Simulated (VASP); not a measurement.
# InSe2 (P1) in VASP: a series of runs

The runs below take InSe2 through single point, with PBEsol.

Everything below comes from runs of VASP 6.6.1. Logs are shortened: lines on timing, memory, paths and dates and some standing lists are left out, and cuts for length are marked.

### 1 The cell of the first run

The typed cell holds 6 atoms: a = 3.928 Å, b = 3.861 Å, c = 9.694 Å, α = 89.60°, β = 88.79°, γ = 91.52°.

### 2 Single point, PBEsol (atoms moved at random and the cell strained at random)

INCAR

```
PREC = Accurate
ENCUT = 520
EDIFF = 1E-7
ISMEAR = 0
SIGMA = 0.1
LREAL = F
LASPH = T
NELM = 60
ALGO = Normal
ISIF = 2
LWAVE = F
LCHARG = F
GGA = PS
NBANDS = 34
```

KPOINTS

```
Automatic mesh
0
Gamma
  8 8 4
```

POSCAR

```
InSe2
1.0
    3.9270757533     -0.0518420432      0.0414956638
   -0.0518420432      3.8601552368      0.0138576913
    0.1025565645      0.0342492945      9.6935395270
In Se
2 4
Direct
    0.0207369997      0.5039957392      0.7064070105
    0.5041949102      0.0298992359      0.2829245330
   -0.0061395236      0.5209272203      0.3768776956
    0.4822992083      0.0548078754      0.6293459235
   -0.0215138425     -0.0364804405      0.0043115832
    0.4989402611      0.4646776662     -0.0147760375
```

Potentials or basis: VASP PAW PBE potentials, release 64 (In_d, Se).

Run with:

```bash
$ cat potpaw_PBE.64/In_d/POTCAR potpaw_PBE.64/Se/POTCAR > POTCAR
$ mpirun -np 1 vasp_std > vasp.out
```

OUTCAR:

```text
PREC = Accurate
   ENCUT = 520
   EDIFF = 1E-7
   ISMEAR = 0
   LREAL = F
   LASPH = T
   NELM = 60
   ISIF = 2
   GGA = PS

 ion  position               nearest neighbor table
   1  0.021  0.504  0.706-   4 2.64   4 2.82   4 2.84   4 3.14   3 3.20   6 3.33   6 3.36   5 3.40

   2  0.504  0.030  0.283-   3 2.83   3 2.90   3 2.93   3 2.94   5 3.26   6 3.33   4 3.36
   3  0.994  0.521  0.377-   2 2.83   2 2.90   2 2.93   2 2.94   1 3.20
   4  0.482  0.055  0.629-   1 2.64   1 2.82   1 2.84   1 3.14   2 3.36
   5  0.978  0.964  0.004-   6 2.67   6 2.74   6 2.78   2 3.26   1 3.40
   6  0.499  0.465  0.985-   5 2.67   5 2.74   5 2.78   1 3.33   2 3.33   1 3.36

  LATTYP: Found a triclinic cell.
 ALAT       =     3.8605282132
 B/A-ratio  =     3.2211323283
 C/A-ratio  =     1.0173833521
 COS(alpha) =     0.0000624505
 COS(beta)  =     0.0265869203
 COS(gamma) =     0.6263410111

  Lattice vectors:

 A1 = (   0.0518420432,  -3.8601552368,  -0.0138576913)
 A2 = (   0.0011275219,  -7.7545597681,  -9.7212549096)
 A3 = (   3.9270757533,  -0.0518420432,   0.0414956638)

Analysis of symmetry for initial positions (statically):
=====================================================================
 Subroutine PRICEL returns:
 Original cell was already a primitive cell.

 Routine SETGRP: Setting up the symmetry group for a
 triclinic supercell.

 Subroutine GETGRP returns: Found  1 space group operations
 (whereof  1 operations were pure point group operations)
 out of a pool of  2 trial point group operations.

The static configuration has the point symmetry C_1 .

Analysis of symmetry for dynamics (positions and initial velocities):
=====================================================================
 Subroutine PRICEL returns:
 Original cell was already a primitive cell.

 Routine SETGRP: Setting up the symmetry group for a
 triclinic supercell.

 Subroutine GETGRP returns: Found  1 space group operations
 (whereof  1 operations were pure point group operations)
 out of a pool of  2 trial point group operations.

The dynamic configuration has the point symmetry C_1 .

 Subroutine INISYM returns: Found  1 space group operations
 (whereof  1 operations are pure point group operations),
 and found     1 'primitive' translations

----------------------------------------------------------------------------------------

                                     Primitive cell

  volume of cell :     146.9011

  direct lattice vectors                    reciprocal lattice vectors
     3.927075753 -0.051842043  0.041495664     0.254716292  0.003430568 -0.002706991
    -0.051842043  3.860155237  0.013857691     0.003430568  0.259106429 -0.000951772
     0.102556565  0.034249294  9.693539527    -0.001095282 -0.000385099  0.103174441

  length of vectors
     3.927637134  3.860528213  9.694142532     0.254753776  0.259130886  0.103180973

  position of ions in fractional coordinates (direct lattice)
     0.020737000  0.503995739  0.706407011
     0.504194910  0.029899236  0.282924533
     0.993860476  0.520927220  0.376877696
     0.482299208  0.054807875  0.629345923
     0.978486158  0.963519560  0.004311583
     0.498940261  0.464677666  0.985223963

  ion indices of the primitive-cell ions
   primitive index   ion index
                 1           1
                 2           2
                 3           3
                 4           4
                 5           5
                 6           6

----------------------------------------------------------------------------------------

 KPOINTS: Automatic mesh

Automatic generation of k-mesh.
 Grid dimensions read from file:
 generate k-points for:    8    8    4

 Generating k-lattice:

  Cartesian coordinates                     Fractional coordinates (reciprocal lattice)
     0.031839537  0.000428821 -0.000338374     0.125000000  0.000000000  0.000000000
     0.000428821  0.032388304 -0.000118972    -0.000000000  0.125000000 -0.000000000
    -0.000273821 -0.000096275  0.025793610     0.000000000 -0.000000000  0.250000000

  Length of vectors
     0.031844222  0.032391361  0.025795243

  Shift w.r.t. Gamma in fractional coordinates (k-lattice)
     0.000000000  0.000000000  0.000000000

 Subroutine IBZKPT returns following result:
 ===========================================

 Found    132 irreducible k-points:

 Following reciprocal coordinates:
            Coordinates               Weight
  0.000000  0.000000  0.000000      1.000000
  0.125000 -0.000000  0.000000      2.000000
  0.250000 -0.000000  0.000000      2.000000
  0.375000 -0.000000  0.000000      2.000000
  0.500000 -0.000000  0.000000      1.000000
 -0.000000  0.125000  0.000000      2.000000
[... 16 lines left out ...]
  0.125000  0.375000  0.000000      2.000000
  0.250000  0.375000  0.000000      2.000000
 [... further k-points ...]
   k-points           NKPTS =    132   k-points in BZ     NKDIM =    132   number of bands    NBANDS=     34
   number of dos      NEDOS =    301   number of ions     NIONS =      6
   total plane-waves  NPLWV =  64800
   dimension x,y,z NGX =    30 NGY =   30 NGZ =   72
   dimension x,y,z NGXF=    60 NGYF=   60 NGZF=  144
   ions per type =               2   4
   NGX,Y,Z   is equivalent  to a cutoff of  12.70, 12.92, 12.35 a.u.
   NGXF,Y,Z  is equivalent  to a cutoff of  25.40, 25.84, 24.69 a.u.
 SYSTEM =  unknown system
   PREC   = accura    normal or accurate (medium, high low for compatibility)
   ISTART =      0    job   : 0-new  1-cont  2-samecut
   ICHARG =      2    charge: 1-file 2-atom 10-const
   ISPIN  =      1    spin polarized calculation?
   LNONCOLLINEAR =      F non collinear calculations
   LSORBIT =      F    spin-orbit coupling
   LASPH  =      T    aspherical Exc in radial PAW
   ENCUT  =  520.0 eV  38.22 Ry    6.18 a.u.   7.30  7.18 18.02*2*pi/ulx,y,z
   NELM   =     60;   NELMIN=  2; NELMDL= -5     # of ELM steps
   EDIFF  = 0.1E-06   stopping-criterion for ELM
   LREAL  =      F    real-space projection
   EDIFFG = 0.1E-05   stopping-criterion for IOM
   NSW    =      0    number of steps for IOM
   IBRION =     -1    ionic relax: 0-MD 1-quasi-New 2-CG
   NFREE  =      0    steps in history (QN), initial steepest desc. (CG)
   ISIF   =      2    stress and relaxation
   ISYM   =      2    0-nonsym 1-usesym 2-fastsym
   POTIM  = 0.5000    time-step for ionic-motion
   TEBEG  =    0.0;   TEEND  =   0.0 temperature during run
   PSTRESS=    0.0 pullay stress
   NELECT =      50.0000    total number of electrons
   NUPDOWN=      -1.0000    fix difference up-down
   EMIN   =  10.00;   EMAX   =-10.00  energy-range for DOS
   EFERMI =   0.00;   METHOD = LEGACY
   ISMEAR =     0;   SIGMA  =   0.10  broadening in eV -4-tet -1-fermi 0-gaus
   EFERMI_NEDOS =   21; number of points for ismear=-14 and -15
   IALGO  =     38    algorithm
   IMIX   =      4    mixing-type and parameters
     AMIX     =   0.40;   BMIX     =  1.00
     AMIX_MAG =   1.60;   BMIX_MAG =  1.00
  volume/ion in A,a.u.               =      24.48       165.22
  Fermi-wavevector in a.u.,A,eV,Ry     =   1.143027  2.160008 17.776160  1.306511
  Thomas-Fermi vector in A             =   2.279723
   LORBIT       =      0    0 simple, 1 ext, 2 COOP (PROOUT), +10 PAW based schemes
   GGA     = PS    functional components
   LHFCALC =     F    Hartree Fock is set to
   AEXX    =    0.0000 exact exchange contribution
   IVDW    =     0    specifies the selected vdW correction
   LEPSILON=     F    determine dielectric tensor
   LRPA    =     F    only Hartree local field effects (RPA)
 non-spin polarized calculation
 Gauss-broadening in eV      SIGMA  =   0.10
  energy-cutoff  :      520.00
  volume of cell :      146.90
 maximum number of plane-waves:      3979
 NGX is ok and might be reduce to    30
   NGX = 15   NGY = 15   NGZ = 37

 number of electron      49.9999996 magnetization

 Free energy of the ion-electron system (eV)
  ---------------------------------------------------
  ext. energy  EPLUGINS =         0.00000000
  ---------------------------------------------------
  free energy    TOTEN  =       -22.50659045 eV

  energy without entropy =      -22.50054097  energy(sigma->0) =      -22.50356571

 E-fermi :   4.7362     XC(G=0): -10.0162

 val. band max:        4.7153247718   @ k =   0.0000   0.1250   0.2500
 cond. band min:       4.7512634909   @ k =   0.2500   0.3750   0.5000
 fundamental gap:      0.0359387191
 Fermi energy:         4.7362220626

 k-point     1 :       0.0000    0.0000    0.0000
  band No.  band energies     occupation
      1     -10.3709      2.00000
      2      -9.6925      2.00000
      3      -9.5255      2.00000
      4      -9.5051      2.00000
      5      -9.4712      2.00000
      6      -9.4538      2.00000
[... 26 lines left out ...]
     33      10.7555      0.00000
     34      10.8549      0.00000

 k-point     2 :       0.1250   -0.0000    0.0000
  band No.  band energies     occupation
      1     -10.2532      2.00000
      2      -9.6771      2.00000
      3      -9.5139      2.00000
      4      -9.4979      2.00000
      5      -9.4750      2.00000
      6      -9.4564      2.00000
[... 26 lines left out ...]
     33      10.4727      0.00000
     34      10.9018      0.00000

 k-point     3 :       0.2500   -0.0000    0.0000
  band No.  band energies     occupation
      1      -9.9205      2.00000
      2      -9.6448      2.00000
      3      -9.5154      2.00000
      4      -9.4794      2.00000
      5      -9.4661      2.00000
      6      -9.4551      2.00000
[... 26 lines left out ...]
     33      10.5250      0.00000
     34      10.6259      0.00000
[... 704 lines left out ...]
 k-point    23 :       0.1250    0.3750    0.0000
  band No.  band energies     occupation
      1      -9.6648      2.00000
      2      -9.5338      2.00000
      3      -9.5228      2.00000
      4      -9.4909      2.00000
      5      -9.4587      2.00000
      6      -9.4413      2.00000
[... 26 lines left out ...]
     33      10.3215      0.00000
     34      10.4832      0.00000

 k-point    24 :       0.2500    0.3750    0.0000
  band No.  band energies     occupation
      1      -9.7387      2.00000
      2      -9.5681      2.00000
      3      -9.5151      2.00000
      4      -9.4939      2.00000
      5      -9.4722      2.00000
      6      -9.4329      2.00000
[... 26 lines left out ...]
     33      10.1993      0.00000
     34      10.9606      0.00000

 [... further k-points ...]

------------------------ aborting loop because EDIFF is reached ----------------------------------------

  FORCE on cell =-STRESS in cart. coord.  units (eV):
  Direction    XX          YY          ZZ          XY          YZ          ZX
  --------------------------------------------------------------------------------------
  -------------------------------------------------------------------------------------
  Total       -4.0108208     -2.5823871     -2.2390851      0.4605387      0.3166581     -0.2285664
  in kB      -43.7440425    -28.1648212    -24.4205964      5.0228681      3.4536331     -2.4928608
  external PRESSURE =     -32.1098200 kB  Pullay stress =       0.0000000 kB

 VOLUME and BASIS-vectors are now :
 -----------------------------------------------------------------------------
  energy-cutoff  :      520.00
  volume of cell :      146.90
      direct lattice vectors                 reciprocal lattice vectors
     3.927075753 -0.051842043  0.041495664     0.254716292  0.003430568 -0.002706991
    -0.051842043  3.860155237  0.013857691     0.003430568  0.259106429 -0.000951772
     0.102556565  0.034249294  9.693539527    -0.001095282 -0.000385099  0.103174441

 POSITION                                       TOTAL-FORCE (eV/Angst)
 -----------------------------------------------------------------------------------
      0.12775      1.96862      6.85543        -0.303127      0.434324     -0.105224
      2.00748      0.09897      2.76388        -0.020335      0.003103      0.316310
      3.91461      1.97224      3.70174         0.043734      0.101421     -0.507100
      1.95573      0.20812      6.12136         0.351858     -0.535591      0.093540
      3.79308      3.66876      0.09575         0.312371      0.029018     -0.010854
      2.03633      1.80161      9.57745        -0.384501     -0.032275      0.213328
 -----------------------------------------------------------------------------------
    total drift:                               -0.000689      0.000179     -0.000551

  FREE ENERGIE OF THE ION-ELECTRON SYSTEM (eV)
  ---------------------------------------------------
  free  energy   TOTEN  =       -22.5065904509 eV

  energy  without entropy=      -22.5005409695  energy(sigma->0) =      -22.50356571
```

Wall time 6.8 min (1 thread of Intel Xeon 6975P-C (Granite Rapids), shared host); peak memory 0.61 GiB.

What came out:

```
Free energy            : -22.5066 eV
Pressure               : -3.2 GPa
Largest force          : 0.648 eV/Å
Band gap on the k mesh : zero (bands 25 and 26 overlap by 1.74 eV)
```

Forces in eV/Å, atoms in the order of the input:
```
In  -0.303  0.434 -0.105
In  -0.020  0.003  0.316
Se   0.044  0.101 -0.507
Se   0.352 -0.536  0.094
Se   0.312  0.029 -0.011
Se  -0.385 -0.032  0.213
```

Caveat: the cell differs from its parent crystal (atoms moved at random and the cell strained at random); the cell stands under tension; the PAW data sets were made with another functional, which shifts forces and pressure a little; spin-orbit coupling is left out, which moves the levels of the heavy elements.

[end of part 1 of 3]

The gap in the log of VASP goes by the Fermi energy; the results here count the filled bands.